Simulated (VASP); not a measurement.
# C in VASP: a series of runs

Runs on C. Level: PBE. Tasks: single point.

Everything below comes from runs of VASP 6.6.1. Logs are shortened: lines on timing, memory, paths and dates and some standing lists are left out, and cuts for length are marked.

### 1 The cell of the first run

The cell holds a slab with vacuum, 2 atoms: a = 2.283 Å, b = 2.283 Å, c = 28.000 Å, α = 90.00°, β = 90.00°, γ = 120.00°.

### 2 Single point, PBE

INCAR reads:

```
PREC = Accurate
ENCUT = 520
EDIFF = 1E-6
ISMEAR = 0
SIGMA = 0.1
LREAL = False
LASPH = True
NELM = 120
ALGO = Normal
ISIF = 2
LWAVE = False
LCHARG = False
LDIPOL = True
IDIPOL = 3
DIPOL = 0.5 0.5 0.500
GGA = PE
NBANDS = 11
GGA_COMPAT = False
NELMDL = -8
```

KPOINTS reads:

```
Automatic mesh
0
Gamma
  21 21 1
```

POSCAR reads:

```
C
1.0
    2.2830000000      0.0000000000      0.0000000000
   -1.1415000000      1.9771359968      0.0000000000
    0.0000000000      0.0000000000     28.0000000000
C
2
Direct
    0.3333333333      0.6666666667      0.5101964286
    0.6666666667      0.3333333333      0.4898035714
```

Potentials or basis: VASP PAW PBE potentials, release 64 (C).

The run is started by

```sh
> cat potpaw_PBE.64/C/POTCAR > POTCAR
> mpirun -np 1 vasp_std > vasp.out
```

OUTCAR:

```text
PREC = Accurate
   ENCUT = 520
   EDIFF = 1E-6
   ISMEAR = 0
   LREAL = False
   LASPH = True
   NELM = 120
   ISIF = 2
   GGA = PE
   NELMDL = -8

 ion  position               nearest neighbor table
   1  0.333  0.667  0.510-   2 1.44   2 1.44   2 1.44
   2  0.667  0.333  0.490-   1 1.44   1 1.44   1 1.44

  LATTYP: Found a hexagonal cell.
 ALAT       =     2.2830000000
 C/A-ratio  =    12.2645641700

  Lattice vectors:

 A1 = (   2.2830000000,   0.0000000000,   0.0000000000)
 A2 = (  -1.1415000000,   1.9771359968,   0.0000000000)
 A3 = (   0.0000000000,   0.0000000000,  28.0000000000)

Analysis of symmetry for initial positions (statically):
=====================================================================
 Subroutine PRICEL returns:
 Original cell was already a primitive cell.

 Routine SETGRP: Setting up the symmetry group for a
 hexagonal supercell.

 Subroutine GETGRP returns: Found 12 space group operations
 (whereof 12 operations were pure point group operations)
 out of a pool of 24 trial point group operations.

The static configuration has the point symmetry D_3d.

Analysis of symmetry for dynamics (positions and initial velocities):
=====================================================================
 Subroutine PRICEL returns:
 Original cell was already a primitive cell.

 Routine SETGRP: Setting up the symmetry group for a
 hexagonal supercell.

 Subroutine GETGRP returns: Found 12 space group operations
 (whereof 12 operations were pure point group operations)
 out of a pool of 24 trial point group operations.

The dynamic configuration has the point symmetry D_3d.

 Subroutine INISYM returns: Found 12 space group operations
 (whereof 12 operations are pure point group operations),
 and found     1 'primitive' translations

----------------------------------------------------------------------------------------

                                     Primitive cell

  volume of cell :     126.3864

  direct lattice vectors                    reciprocal lattice vectors
     2.283000000  0.000000000  0.000000000     0.438020149  0.252891051  0.000000000
    -1.141500000  1.977135997  0.000000000     0.000000000  0.505782102  0.000000000
     0.000000000  0.000000000 28.000000000     0.000000000  0.000000000  0.035714286

  length of vectors
     2.283000000  2.283000000 28.000000000     0.505782102  0.505782102  0.035714286

  position of ions in fractional coordinates (direct lattice)
     0.333333333  0.666666667  0.510196429
     0.666666667  0.333333333  0.489803571

  ion indices of the primitive-cell ions
   primitive index   ion index
                 1           1
                 2           2

----------------------------------------------------------------------------------------

 KPOINTS: Automatic mesh

Automatic generation of k-mesh.
 Grid dimensions read from file:
 generate k-points for:   21   21    1

 Generating k-lattice:

  Cartesian coordinates                     Fractional coordinates (reciprocal lattice)
     0.020858102  0.012042431  0.000000000     0.047619048 -0.000000000  0.000000000
     0.000000000  0.024084862  0.000000000     0.000000000  0.047619048  0.000000000
     0.000000000  0.000000000  0.035714286     0.000000000  0.000000000  1.000000000

  Length of vectors
     0.024084862  0.024084862  0.035714286

  Shift w.r.t. Gamma in fractional coordinates (k-lattice)
     0.000000000  0.000000000  0.000000000

 Subroutine IBZKPT returns following result:
 ===========================================

 Found     48 irreducible k-points:

 Following reciprocal coordinates:
            Coordinates               Weight
  0.000000  0.000000  0.000000      1.000000
  0.047619  0.000000  0.000000      6.000000
  0.095238  0.000000  0.000000      6.000000
  0.142857 -0.000000  0.000000      6.000000
  0.190476  0.000000  0.000000      6.000000
  0.238095  0.000000  0.000000      6.000000
[... 16 lines left out ...]
  0.142857  0.095238  0.000000     12.000000
  0.190476  0.095238  0.000000     12.000000
 [... further k-points ...]
   k-points           NKPTS =     48   k-points in BZ     NKDIM =     48   number of bands    NBANDS=     11
   number of dos      NEDOS =    301   number of ions     NIONS =      2
   total plane-waves  NPLWV =  68040
   dimension x,y,z NGX =    18 NGY =   18 NGZ =  210
   dimension x,y,z NGXF=    36 NGYF=   36 NGZF=  420
   ions per type =               2
   NGX,Y,Z   is equivalent  to a cutoff of  13.11, 13.11, 12.47 a.u.
   NGXF,Y,Z  is equivalent  to a cutoff of  26.21, 26.21, 24.94 a.u.
 SYSTEM =  unknown system
   PREC   = accura    normal or accurate (medium, high low for compatibility)
   ISTART =      0    job   : 0-new  1-cont  2-samecut
   ICHARG =      2    charge: 1-file 2-atom 10-const
   ISPIN  =      1    spin polarized calculation?
   LNONCOLLINEAR =      F non collinear calculations
   LSORBIT =      F    spin-orbit coupling
   LASPH  =      T    aspherical Exc in radial PAW
   ENCUT  =  520.0 eV  38.22 Ry    6.18 a.u.   4.24  4.24 52.06*2*pi/ulx,y,z
   NELM   =    120;   NELMIN=  2; NELMDL= -8     # of ELM steps
   EDIFF  = 0.1E-05   stopping-criterion for ELM
   LREAL  =      F    real-space projection
   EDIFFG = 0.1E-04   stopping-criterion for IOM
   NSW    =      0    number of steps for IOM
   IBRION =     -1    ionic relax: 0-MD 1-quasi-New 2-CG
   NFREE  =      0    steps in history (QN), initial steepest desc. (CG)
   ISIF   =      2    stress and relaxation
   ISYM   =      2    0-nonsym 1-usesym 2-fastsym
   POTIM  = 0.5000    time-step for ionic-motion
   TEBEG  =    0.0;   TEEND  =   0.0 temperature during run
   PSTRESS=    0.0 pullay stress
   NELECT =       8.0000    total number of electrons
   NUPDOWN=      -1.0000    fix difference up-down
   EMIN   =  10.00;   EMAX   =-10.00  energy-range for DOS
   EFERMI =   0.00;   METHOD = LEGACY
   ISMEAR =     0;   SIGMA  =   0.10  broadening in eV -4-tet -1-fermi 0-gaus
   EFERMI_NEDOS =   21; number of points for ismear=-14 and -15
   IALGO  =     38    algorithm
   IMIX   =      4    mixing-type and parameters
     AMIX     =   0.40;   BMIX     =  1.00
     AMIX_MAG =   1.60;   BMIX_MAG =  1.00
  volume/ion in A,a.u.               =      63.19       426.45
  Fermi-wavevector in a.u.,A,eV,Ry     =   0.652436  1.232925  5.791631  0.425673
  Thomas-Fermi vector in A             =   1.722356
   LORBIT       =      0    0 simple, 1 ext, 2 COOP (PROOUT), +10 PAW based schemes
   GGA     = PE    functional components
   LHFCALC =     F    Hartree Fock is set to
   AEXX    =    0.0000 exact exchange contribution
   IVDW    =     0    specifies the selected vdW correction
   LEPSILON=     F    determine dielectric tensor
   LRPA    =     F    only Hartree local field effects (RPA)
 non-spin polarized calculation
 Gauss-broadening in eV      SIGMA  =   0.10
  energy-cutoff  :      520.00
  volume of cell :      126.39
 maximum number of plane-waves:      3483
 NGX is ok and might be reduce to    18

 number of electron       7.9999998 magnetization

 dipolmoment           0.000000      0.000000     -0.000000 electrons x Angstroem

 Free energy of the ion-electron system (eV)
  ---------------------------------------------------
  ext. energy  EPLUGINS =         0.00000000
  ---------------------------------------------------
  free energy    TOTEN  =       -14.87366383 eV

  energy without entropy =      -14.87072227  energy(sigma->0) =      -14.87219305

 E-fermi :  -2.4296     XC(G=0):  -1.7446

 val. band max:       -2.5378088654   @ k =   0.0476   0.0000   0.0000
 cond. band min:      -2.4058227104   @ k =   0.4762   0.0476   0.0000
 fundamental gap:      0.1319861549
 Fermi energy:        -2.4295688726

 k-point     1 :       0.0000    0.0000    0.0000
  band No.  band energies     occupation
      1     -22.9881      2.00000
      2     -11.1921      2.00000
      3      -2.2540      0.01305
      4      -2.2392      0.00710
      5      -2.2392      0.00710
      6       0.9248      0.00000
      7       1.1277      0.00000
      8       1.5347      0.00000
      9       1.5468      0.00000
     10       2.4286      0.00000
     11       2.5914      0.00000

 k-point     2 :       0.0476    0.0000    0.0000
  band No.  band energies     occupation
      1     -22.9233      2.00000
      2     -11.1232      2.00000
      3      -2.5378      1.87417
      4      -2.3951      0.62602
      5      -2.1922      0.00079
      6       1.0124      0.00000
      7       1.2144      0.00000
      8       1.6185      0.00000
      9       1.6341      0.00000
     10       2.5108      0.00000
     11       2.6787      0.00000

 k-point     3 :       0.0952    0.0000    0.0000
  band No.  band energies     occupation
      1     -22.7288      2.00000
      2     -10.9184      2.00000
      3      -3.3610      2.00000
      4      -2.8143      2.00000
      5      -2.0108      0.00000
      6       1.2735      0.00000
      7       1.4743      0.00000
      8       1.8692      0.00000
      9       1.8956      0.00000
     10       2.7563      0.00000
     11       2.9397      0.00000
[... 267 lines left out ...]
 k-point    23 :       0.1429    0.0952    0.0000
  band No.  band energies     occupation
      1     -21.7596      2.00000
      2      -9.9490      2.00000
      3      -6.0979      2.00000
      4      -4.7838      2.00000
      5      -1.2183      0.00000
      6       2.5680      0.00000
      7       2.7664      0.00000
      8       3.0967      0.00000
      9       3.1989      0.00000
     10       3.9517      0.00000
     11       4.2382      0.00000

 k-point    24 :       0.1905    0.0952    0.0000
  band No.  band energies     occupation
      1     -21.1812      2.00000
      2      -9.4927      2.00000
      3      -7.3474      2.00000
      4      -5.5014      2.00000
      5      -0.8685      0.00000
      6       3.3395      0.00000
      7       3.5247      0.00000
      8       3.8005      0.00000
      9       3.9793      0.00000
     10       4.6324      0.00000
     11       5.0137      0.00000

 [... further k-points ...]

------------------------ aborting loop because EDIFF is reached ----------------------------------------

 vacuum level on the upper side and lower side of the slab       (xc-potential included)        -0.009        -0.009

  FORCE on cell =-STRESS in cart. coord.  units (eV):
  Direction    XX          YY          ZZ          XY          YZ          ZX
  --------------------------------------------------------------------------------------
  -------------------------------------------------------------------------------------
  Total        9.9432602      9.9432602     -5.5632420      0.0000000      0.0000000      0.0000000
  in kB      126.0488532    126.0488532    -70.5241803      0.0000000      0.0000000      0.0000000
  external PRESSURE =      60.5245087 kB  Pullay stress =       0.0000000 kB

 VOLUME and BASIS-vectors are now :
 -----------------------------------------------------------------------------
  energy-cutoff  :      520.00
  volume of cell :      126.39
      direct lattice vectors                 reciprocal lattice vectors
     2.283000000  0.000000000  0.000000000     0.438020149  0.252891051  0.000000000
    -1.141500000  1.977135997  0.000000000     0.000000000  0.505782102  0.000000000
     0.000000000  0.000000000 28.000000000     0.000000000  0.000000000  0.035714286

 POSITION                                       TOTAL-FORCE (eV/Angst)
 -----------------------------------------------------------------------------------
     -0.00000      1.31809     14.28550         0.000000     -0.000000     -9.720165
      1.14150      0.65905     13.71450        -0.000000      0.000000      9.720165
 -----------------------------------------------------------------------------------
    total drift:                                0.000000      0.000000      0.000000

  FREE ENERGIE OF THE ION-ELECTRON SYSTEM (eV)
  ---------------------------------------------------
  free  energy   TOTEN  =       -14.8736638287 eV

  energy  without entropy=      -14.8707222688  energy(sigma->0) =      -14.87219305

 vacuum level on the upper side and lower side of the slab         1.173         1.173
```

It took 1.9 min on 1 thread of Intel Xeon 8481C, shared host; peak memory 0.25 GiB.

Results:

* Free energy: -14.8737 eV
* Largest force: 9.720 eV/Å
* Band gap on the k mesh: zero (bands 4 and 5 overlap by 0.67 eV)

Forces on the atoms (eV/Å):
```
C    0.000  0.000 -9.720
C    0.000  0.000  9.720
```

Levels at points of the mesh, in eV from the Fermi level:
```csv
k point,band 2,band 3,band 4,band 5,band 6,band 7
"(0.00, 0.00, 0.00)",-8.76,0.18,0.19,0.19,3.35,3.56
```

(Continued in part 2 of 2.)

The gap in the log of VASP goes by the Fermi energy; the results here count the filled bands.